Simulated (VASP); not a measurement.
# FeCu (Cmmm) in VASP: settings compared, part 2 of 2

VASP 6.6.1. Earlier steps stand in the parts before.

## 4. Single point, r2SCAN

The input, POSCAR:

```
FeCu
1.0
    1.4382720000     -1.9879340000      0.0000000000
    1.4382720000      1.9879340000      0.0000000000
    0.0000000000      0.0000000000      4.1381350000
Fe Cu
1 1
Direct
    0.0000000000      0.0000000000      0.0000000000
    0.5000000000      0.5000000000      0.5000000000
```

The input, INCAR.step1:

```
PREC     = Accurate       # precision mode
ENCUT    = 520            # plane-wave cutoff, eV
ISMEAR   = 0              # smearing method
SIGMA    = 0.1            # smearing width, eV
LREAL    = False          # projectors in reciprocal space
LASPH    = True           # aspherical terms in the spheres
NELM     = 80             # most SCF steps
NBANDS   = 16             # bands
GGA      = PE             # functional
ALGO     = Normal         # electronic algorithm
EDIFF    = 1E-4           # SCF threshold, eV
LWAVE    = True           # write WAVECAR
LCHARG   = False          # write CHGCAR
```

The input, INCAR.step2:

```
PREC     = Accurate       # precision mode
ENCUT    = 520            # plane-wave cutoff, eV
EDIFF    = 1E-6           # SCF threshold, eV
ISMEAR   = 0              # smearing method
SIGMA    = 0.1            # smearing width, eV
LREAL    = False          # projectors in reciprocal space
LASPH    = True           # aspherical terms in the spheres
NELM     = 80             # most SCF steps
ALGO     = Normal         # electronic algorithm
ISIF     = 2              # what is computed and relaxed
LWAVE    = False          # write WAVECAR
LCHARG   = False          # write CHGCAR
METAGGA  = R2SCAN         # meta-GGA
LMIXTAU  = True         
NBANDS   = 16             # bands
ISTART   = 1
```

The input, KPOINTS:

```
Automatic mesh
0
Gamma
  18 18 10
```

Potentials or basis: VASP PAW PBE potentials, release 64 (Fe, Cu).

Started as:

```sh
$ cat potpaw_PBE.64/Fe/POTCAR potpaw_PBE.64/Cu/POTCAR > POTCAR
$ cp INCAR.step1 INCAR
$ mpirun -np 1 vasp_std > vasp.out
$ cp INCAR.step2 INCAR
$ mpirun -np 1 vasp_std > vasp.out
```

OUTCAR:

```text
PREC = Accurate
   ENCUT = 520
   EDIFF = 1E-6
   ISMEAR = 0
   LREAL = False
   LASPH = True
   NELM = 80
   ISIF = 2
   METAGGA = R2SCAN
   ISTART = 1

 ion  position               nearest neighbor table
   1  0.000  0.000  0.000-   2 2.52   2 2.52   2 2.52   2 2.52   2 2.87   2 2.87   2 2.87   2 2.87

   2  0.500  0.500  0.500-   1 2.52   1 2.52   1 2.52   1 2.52   1 2.87   1 2.87   1 2.87   1 2.87

  LATTYP: Found a base centered orthorhombic cell.
 ALAT       =     2.8765440000
 B/A-ratio  =     1.3821683242
 C/A-ratio  =     1.4385787250

  Lattice vectors:

 A1 = (   1.4382720000,  -1.9879340000,   0.0000000000)
 A2 = (   1.4382720000,   1.9879340000,   0.0000000000)
 A3 = (   0.0000000000,   0.0000000000,   4.1381350000)

Analysis of symmetry for initial positions (statically):
=====================================================================
 Subroutine PRICEL returns:
 Original cell was already a primitive cell.

 Routine SETGRP: Setting up the symmetry group for a
 base centered orthorhombic supercell.

 Subroutine GETGRP returns: Found  8 space group operations
 (whereof  8 operations were pure point group operations)
 out of a pool of  8 trial point group operations.

The static configuration has the point symmetry D_2h.

Analysis of symmetry for dynamics (positions and initial velocities):
=====================================================================
 Subroutine PRICEL returns:
 Original cell was already a primitive cell.

 Routine SETGRP: Setting up the symmetry group for a
 base centered orthorhombic supercell.

 Subroutine GETGRP returns: Found  8 space group operations
 (whereof  8 operations were pure point group operations)
 out of a pool of  8 trial point group operations.

The dynamic configuration has the point symmetry D_2h.

 Subroutine INISYM returns: Found  8 space group operations
 (whereof  8 operations are pure point group operations),
 and found     1 'primitive' translations

----------------------------------------------------------------------------------------

                                     Primitive cell

  volume of cell :      23.6634

  direct lattice vectors                    reciprocal lattice vectors
     1.438272000 -1.987934000  0.000000000     0.347639389 -0.251517405  0.000000000
     1.438272000  1.987934000  0.000000000     0.347639389  0.251517405  0.000000000
     0.000000000  0.000000000  4.138135000     0.000000000  0.000000000  0.241654755

  length of vectors
     2.453672336  2.453672336  4.138135000     0.429085248  0.429085248  0.241654755

  position of ions in fractional coordinates (direct lattice)
     0.000000000  0.000000000  0.000000000
     0.500000000  0.500000000  0.500000000

  ion indices of the primitive-cell ions
   primitive index   ion index
                 1           1
                 2           2

----------------------------------------------------------------------------------------

 KPOINTS: Automatic mesh

Automatic generation of k-mesh.
 Grid dimensions read from file:
 generate k-points for:   18   18   10

 Generating k-lattice:

  Cartesian coordinates                     Fractional coordinates (reciprocal lattice)
     0.019313299 -0.013973189  0.000000000     0.055555556  0.000000000  0.000000000
     0.019313299  0.013973189  0.000000000     0.000000000  0.055555556  0.000000000
     0.000000000  0.000000000  0.024165476     0.000000000  0.000000000  0.100000000

  Length of vectors
     0.023838069  0.023838069  0.024165476

  Shift w.r.t. Gamma in fractional coordinates (k-lattice)
     0.000000000  0.000000000  0.000000000

 Subroutine IBZKPT returns following result:
 ===========================================

 Found    546 irreducible k-points:

 Following reciprocal coordinates:
            Coordinates               Weight
  0.000000  0.000000  0.000000      1.000000
  0.055556 -0.000000  0.000000      4.000000
  0.111111 -0.000000  0.000000      4.000000
  0.166667  0.000000  0.000000      4.000000
  0.222222  0.000000  0.000000      4.000000
  0.277778  0.000000  0.000000      4.000000
[... 16 lines left out ...]
 -0.277778  0.055556  0.000000      4.000000
 -0.222222  0.055556  0.000000      4.000000
 [... further k-points ...]
   k-points           NKPTS =    546   k-points in BZ     NKDIM =    546   number of bands    NBANDS=     16
   number of dos      NEDOS =    301   number of ions     NIONS =      2
   total plane-waves  NPLWV =  10368
   dimension x,y,z NGX =    18 NGY =   18 NGZ =   32
   dimension x,y,z NGXF=    36 NGYF=   36 NGZF=   64
   ions per type =               1   1
   NGX,Y,Z   is equivalent  to a cutoff of  12.20, 12.20, 12.86 a.u.
   NGXF,Y,Z  is equivalent  to a cutoff of  24.39, 24.39, 25.71 a.u.
 SYSTEM =  unknown system
   PREC   = accura    normal or accurate (medium, high low for compatibility)
   ISTART =      1    job   : 0-new  1-cont  2-samecut
   ICHARG =      0    charge: 1-file 2-atom 10-const
   ISPIN  =      1    spin polarized calculation?
   LNONCOLLINEAR =      F non collinear calculations
   LSORBIT =      F    spin-orbit coupling
   LASPH  =      T    aspherical Exc in radial PAW
   ENCUT  =  520.0 eV  38.22 Ry    6.18 a.u.   4.56  4.56  7.69*2*pi/ulx,y,z
   NELM   =     80;   NELMIN=  2; NELMDL=  0     # of ELM steps
   EDIFF  = 0.1E-05   stopping-criterion for ELM
   LREAL  =      F    real-space projection
   EDIFFG = 0.1E-04   stopping-criterion for IOM
   NSW    =      0    number of steps for IOM
   IBRION =     -1    ionic relax: 0-MD 1-quasi-New 2-CG
   NFREE  =      0    steps in history (QN), initial steepest desc. (CG)
   ISIF   =      2    stress and relaxation
   ISYM   =      2    0-nonsym 1-usesym 2-fastsym
   POTIM  = 0.5000    time-step for ionic-motion
   TEBEG  =    0.0;   TEEND  =   0.0 temperature during run
   PSTRESS=    0.0 pullay stress
   NELECT =      19.0000    total number of electrons
   NUPDOWN=      -1.0000    fix difference up-down
   EMIN   =  10.00;   EMAX   =-10.00  energy-range for DOS
   EFERMI =   0.00;   METHOD = LEGACY
   ISMEAR =     0;   SIGMA  =   0.10  broadening in eV -4-tet -1-fermi 0-gaus
   EFERMI_NEDOS =   21; number of points for ismear=-14 and -15
   IALGO  =     38    algorithm
   IMIX   =      4    mixing-type and parameters
     AMIX     =   0.40;   BMIX     =  1.00
     AMIX_MAG =   1.60;   BMIX_MAG =  1.00
  volume/ion in A,a.u.               =      11.83        79.84
  Fermi-wavevector in a.u.,A,eV,Ry     =   1.521599  2.875405 31.501064  2.315263
  Thomas-Fermi vector in A             =   2.630292
   LORBIT       =      0    0 simple, 1 ext, 2 COOP (PROOUT), +10 PAW based schemes
   METAGGA = R2SCAN    functional components
   LHFCALC =     F    Hartree Fock is set to
   AEXX    =    0.0000 exact exchange contribution
   IVDW    =     0    specifies the selected vdW correction
   LEPSILON=     F    determine dielectric tensor
   LRPA    =     F    only Hartree local field effects (RPA)
 non-spin polarized calculation
 Gauss-broadening in eV      SIGMA  =   0.10
  energy-cutoff  :      520.00
  volume of cell :       23.66
 maximum number of plane-waves:       654
   NGX =  9   NGY =  9   NGZ = 15

 number of electron      18.9999982 magnetization

 Free energy of the ion-electron system (eV)
  ---------------------------------------------------
  ext. energy  EPLUGINS =         0.00000000
  ---------------------------------------------------
  free energy    TOTEN  =       -23.57899467 eV

  energy without entropy =      -23.55340081  energy(sigma->0) =      -23.56619774

 E-fermi :   6.2495     XC(G=0): -13.8914

 val. band max:        6.2491074089   @ k =   0.4444   0.4444   0.0000
 cond. band min:       6.2512192477   @ k =   0.4444   0.4444   0.1000
 fundamental gap:      0.0021118388
 Fermi energy:         6.2494749633

 k-point     1 :       0.0000    0.0000    0.0000
  band No.  band energies     occupation
      1      -2.8423      2.00000
      2       1.4316      2.00000
      3       2.5644      2.00000
      4       3.6682      2.00000
      5       3.7464      2.00000
      6       4.0585      2.00000
[... 8 lines left out ...]
     15      26.2124      0.00000
     16      29.4891      0.00000
[... 419 lines left out ...]
 k-point    24 :      -0.2222    0.0556    0.0000
  band No.  band energies     occupation
      1      -1.5012      2.00000
      2       2.1047      2.00000
      3       2.7944      2.00000
      4       3.1287      2.00000
      5       3.6865      2.00000
      6       3.7577      2.00000
[... 8 lines left out ...]
     15      26.1316      0.00000
     16      26.9065      0.00000

 [... further k-points ...]

------------------------ aborting loop because EDIFF is reached ----------------------------------------

  FORCE on cell =-STRESS in cart. coord.  units (eV):
  Direction    XX          YY          ZZ          XY          YZ          ZX
  --------------------------------------------------------------------------------------
  -------------------------------------------------------------------------------------
  Total       -2.7190994     -2.9129868     -1.3811892      0.0000000      0.0000000      0.0000000
  in kB     -184.1017959   -197.2293148    -93.5160442      0.0000000      0.0000000      0.0000000
  external PRESSURE =    -158.2823850 kB  Pullay stress =       0.0000000 kB

 VOLUME and BASIS-vectors are now :
 -----------------------------------------------------------------------------
  energy-cutoff  :      520.00
  volume of cell :       23.66
      direct lattice vectors                 reciprocal lattice vectors
     1.438272000 -1.987934000  0.000000000     0.347639389 -0.251517405  0.000000000
     1.438272000  1.987934000  0.000000000     0.347639389  0.251517405  0.000000000
     0.000000000  0.000000000  4.138135000     0.000000000  0.000000000  0.241654755

 POSITION                                       TOTAL-FORCE (eV/Angst)
 -----------------------------------------------------------------------------------
      0.00000      0.00000      0.00000        -0.000000      0.000000      0.000000
      1.43827      0.00000      2.06907         0.000000     -0.000000      0.000000
 -----------------------------------------------------------------------------------
    total drift:                               -0.000000     -0.000000     -0.000000

  FREE ENERGIE OF THE ION-ELECTRON SYSTEM (eV)
  ---------------------------------------------------
  free  energy   TOTEN  =       -23.5789946737 eV

  energy  without entropy=      -23.5534008078  energy(sigma->0) =      -23.56619774
```

Run time: 18 min. Hardware: 1 thread of Intel Xeon 8259CL, shared host; peak memory 0.34 GiB.

What came out:

```yaml
Free_energy: -23.5790 eV
Pressure: -15.8 GPa
Band_gap_on_the_k_mesh: zero (an odd number of electrons rules out a gap without spin polarisation)
```

Stress tensor (GPa, compression positive):
```
-18.41   0.00   0.00
  0.00 -19.72   0.00
  0.00   0.00  -9.35
```

Caveat: the cell stands under tension; the PAW data sets were made with another functional, which shifts forces and pressure a little; the run has no spin polarisation.

## 5. Summary

| level | spin | k mesh | gap on the mesh (eV) | pressure (GPa) |
| --- | --- | --- | --- | --- |
| PBE | collinear, ferromagnetic start | 8 × 8 × 4 | none | 1.7 |
| PBE | off | 18 × 18 × 10 | none | -9.2 |
| r2SCAN | off | 18 × 18 × 10 | none | -15.8 |

Alike in all rows: task single point; potentials or basis VASP PAW PBE potentials, release 64 (Fe, Cu); cell as given; cutoff (eV) 520; smearing gaussian 0.1 eV.

Caveats: some runs use coarse meshes; the cell stands under tension (at least some runs); the PAW data sets were made with another functional, which shifts forces and pressure a little (at least some runs).

Total energies depend on the potentials used, so only differences within one code and one set of settings carry meaning.
